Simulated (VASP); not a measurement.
# Ba2C in VASP: single point with PBE

Aim: the single point of Ba2C with PBE.

All numbers are computed with VASP 6.6.1; they aren't measurements. Logs are shortened: lines on timing, memory, paths and dates and some standing lists are left out, and cuts for length are marked.

## Step 1: The cell of the first run

The cell holds a sheet with vacuum, 3 atoms: a = 3.600 Å, b = 3.600 Å, c = 30.083 Å, α = 90.00°, β = 90.00°, γ = 90.00°.

The cell was generated, and may not be a known phase.

## Step 2: Single point, PBE

Contents of INCAR:

```
ALGO = Normal ; DIPOL = 0.5 0.5 0.299
EDIFF = 1E-6 ; ENCUT = 1000
GGA = PE ; GGA_COMPAT = F
IDIPOL = 3 ; ISIF = 2
ISMEAR = 0 ; LASPH = T
LCHARG = F ; LDIPOL = T
LREAL = F ; LWAVE = F
NBANDS = 19 ; NELM = 120
NELMDL = -8 ; PREC = Accurate
SIGMA = 0.01
```

Contents of KPOINTS:

```
k-points
0
Gamma
  10 10 1
```

Contents of POSCAR:

```
Ba2C
1.0
    3.6001246951      0.0000000000      0.0000000000
    0.0000000000      3.6001246951      0.0000000000
    0.0000000000      0.0000000000     30.0829014400
Ba C
2 1
Direct
    0.0000000000      0.0000000000      0.2482009004
    0.0000000000      0.0000000000      0.3501456400
    0.5000000000      0.5000000000      0.2991732702
```

Potentials or basis: VASP PAW PBE potentials, release 64 (Ba_sv, C_h).

Started as:

```
cat potpaw_PBE.64/Ba_sv/POTCAR potpaw_PBE.64/C_h/POTCAR > POTCAR
mpirun -np 1 vasp_std > vasp.out
```

OUTCAR:

```text
EDIFF = 1E-6
   ENCUT = 1000
   GGA = PE
   ISIF = 2
   ISMEAR = 0
   LASPH = T
   LREAL = F
   NELM = 120
   NELMDL = -8
   PREC = Accurate

 ion  position               nearest neighbor table
   1  0.000  0.000  0.248-   3 2.97   3 2.97   3 2.97   3 2.97   2 3.07   2 4.73   2 4.73   2 4.73
                             2 4.73
   2  0.000  0.000  0.350-   3 2.97   3 2.97   3 2.97   3 2.97   1 3.07   1 4.73   1 4.73   1 4.73
                             1 4.73
   3  0.500  0.500  0.299-   1 2.97   2 2.97   1 2.97   2 2.97   1 2.97   2 2.97   1 2.97   2 2.97

  LATTYP: Found a simple tetragonal cell.
 ALAT       =     3.6001246951
 C/A-ratio  =     8.3560720774

  Lattice vectors:

 A1 = (   3.6001246951,   0.0000000000,   0.0000000000)
 A2 = (   0.0000000000,   3.6001246951,   0.0000000000)
 A3 = (   0.0000000000,   0.0000000000,  30.0829014400)

Analysis of symmetry for initial positions (statically):
=====================================================================
 Subroutine PRICEL returns:
 Original cell was already a primitive cell.

 Routine SETGRP: Setting up the symmetry group for a
 simple tetragonal supercell.

 Subroutine GETGRP returns: Found 16 space group operations
 (whereof  8 operations were pure point group operations)
 out of a pool of 16 trial point group operations.

The static configuration has the point symmetry C_4v.
 The point group associated with its full space group is D_4h.

Analysis of symmetry for dynamics (positions and initial velocities):
=====================================================================
 Subroutine PRICEL returns:
 Original cell was already a primitive cell.

 Routine SETGRP: Setting up the symmetry group for a
 simple tetragonal supercell.

 Subroutine GETGRP returns: Found 16 space group operations
 (whereof  8 operations were pure point group operations)
 out of a pool of 16 trial point group operations.

The dynamic configuration has the point symmetry C_4v.
 The point group associated with its full space group is D_4h.

 Subroutine INISYM returns: Found 16 space group operations
 (whereof  8 operations are pure point group operations),
 and found     1 'primitive' translations

----------------------------------------------------------------------------------------

                                     Primitive cell

  volume of cell :     389.9014
[... 91 lines left out ...]
   IBRION =     -1    ionic relax: 0-MD 1-quasi-New 2-CG
   NFREE  =      0    steps in history (QN), initial steepest desc. (CG)
   ISIF   =      2    stress and relaxation
   ISYM   =      2    0-nonsym 1-usesym 2-fastsym
   POTIM  = 0.5000    time-step for ionic-motion
   TEBEG  =    0.0;   TEEND  =   0.0 temperature during run
   PSTRESS=    0.0 pullay stress
   NELECT =      24.0000    total number of electrons
   NUPDOWN=      -1.0000    fix difference up-down
   EMIN   =  10.00;   EMAX   =-10.00  energy-range for DOS
   EFERMI =   0.00;   METHOD = LEGACY
   ISMEAR =     0;   SIGMA  =   0.01  broadening in eV -4-tet -1-fermi 0-gaus
   EFERMI_NEDOS =   21; number of points for ismear=-14 and -15
   IALGO  =     38    algorithm
   IMIX   =      4    mixing-type and parameters
     AMIX     =   0.40;   BMIX     =  1.00
     AMIX_MAG =   1.60;   BMIX_MAG =  1.00
  volume/ion in A,a.u.               =     129.97       877.06
  Fermi-wavevector in a.u.,A,eV,Ry     =   0.646389  1.221497  5.684761  0.417818
  Thomas-Fermi vector in A             =   1.714355
   LORBIT       =      0    0 simple, 1 ext, 2 COOP (PROOUT), +10 PAW based schemes
   GGA     = PE    functional components
   LHFCALC =     F    Hartree Fock is set to
   AEXX    =    0.0000 exact exchange contribution
   IVDW    =     0    specifies the selected vdW correction
   LEPSILON=     F    determine dielectric tensor
   LRPA    =     F    only Hartree local field effects (RPA)
 non-spin polarized calculation
 Gauss-broadening in eV      SIGMA  =   0.01
  energy-cutoff  :     1000.00
  volume of cell :      389.90
 maximum number of plane-waves:     28063
 NGX is ok and might be reduce to    40

 dipolmoment           0.000000      0.000000     -0.000019 electrons x Angstroem

 number of electron      24.0000000 magnetization

 dipolmoment           0.000000      0.000000      0.000003 electrons x Angstroem

 Free energy of the ion-electron system (eV)
  ---------------------------------------------------
  ext. energy  EPLUGINS =         0.00000000
  ---------------------------------------------------
  free energy    TOTEN  =       -10.27137330 eV

  energy without entropy =      -10.27109682  energy(sigma->0) =      -10.27123506

 E-fermi :  -0.9241     XC(G=0):  -2.6965

 val. band max:       -0.9270497688   @ k =   0.5000   0.0000   0.0000
 cond. band min:      -0.9155597484   @ k =   0.1000   0.0000   0.0000
 fundamental gap:      0.0114900205
 Fermi energy:        -0.9241218802

 k-point     1 :       0.0000    0.0000    0.0000
  band No.  band energies     occupation
      1     -29.6070      2.00000
      2     -29.2464      2.00000
      3     -16.0484      2.00000
      4     -14.0076      2.00000
      5     -14.0076      2.00000
      6     -13.9177      2.00000
[... 439 lines left out ...]
      6     -14.8890      2.00000
[... 11 lines left out ...]
     18       2.4664      0.00000
     19       2.7375      0.00000

------------------------ aborting loop because EDIFF is reached ----------------------------------------

 vacuum level on the upper side and lower side of the slab       (xc-potential included)        -0.007        -0.006

  FORCE on cell =-STRESS in cart. coord.  units (eV):
  Direction    XX          YY          ZZ          XY          YZ          ZX
  --------------------------------------------------------------------------------------
  -------------------------------------------------------------------------------------
  Total        0.7650620      0.7650620      0.9486713      0.0000000      0.0000000     -0.0000000
  in kB        3.1437820      3.1437820      3.8982666      0.0000000      0.0000000     -0.0000000
  external PRESSURE =       3.3952769 kB  Pullay stress =       0.0000000 kB

 VOLUME and BASIS-vectors are now :
 -----------------------------------------------------------------------------
  energy-cutoff  :     1000.00
  volume of cell :      389.90
      direct lattice vectors                 reciprocal lattice vectors
     3.600124695  0.000000000  0.000000000     0.277768157  0.000000000  0.000000000
     0.000000000  3.600124695  0.000000000     0.000000000  0.277768157  0.000000000
     0.000000000  0.000000000 30.082901440     0.000000000  0.000000000  0.033241474

 POSITION                                       TOTAL-FORCE (eV/Angst)
 -----------------------------------------------------------------------------------
      0.00000      0.00000      7.46660         0.000000      0.000000     -0.309966
      0.00000      0.00000     10.53340        -0.000000     -0.000000      0.309966
      1.80006      1.80006      9.00000        -0.000000      0.000000     -0.000000
 -----------------------------------------------------------------------------------
    total drift:                                0.000000      0.000000      0.000033

  FREE ENERGIE OF THE ION-ELECTRON SYSTEM (eV)
  ---------------------------------------------------
  free  energy   TOTEN  =       -10.2713732977 eV

  energy  without entropy=      -10.2710968239  energy(sigma->0) =      -10.27123506

 vacuum level on the upper side and lower side of the slab         1.445         1.446
```

stdout:

```text
POSCAR found type information on POSCAR BaC
 POSCAR found :  2 types and       3 ions
 scaLAPACK will be used
 LDA part: xc-table for (Slater+PW92), standard interpolation
 POSCAR, INCAR and KPOINTS ok, starting setup
 FFT: planning ... GRIDC
 FFT: planning ... GRID_SOFT
 FFT: planning ... GRID
 WAVECAR not read
 entering main loop
```

Run time: 14 min. Hardware: 1 thread of Intel Xeon Platinum 8488C (Sapphire Rapids), shared host; peak memory 1.1 GiB.

Results:

```yaml
Free_energy: -10.2714 eV
Largest_force: 0.310 eV/Å
Band_gap_on_the_k_mesh: 0.01 eV (least direct gap 0.09 eV)
```

Forces in eV/Å, atoms in the order of the input:
```
Ba   0.000  0.000 -0.310
Ba   0.000  0.000  0.310
C    0.000  0.000  0.000
```

Caveat: spin-orbit coupling is left out, which moves the levels of the heavy elements.
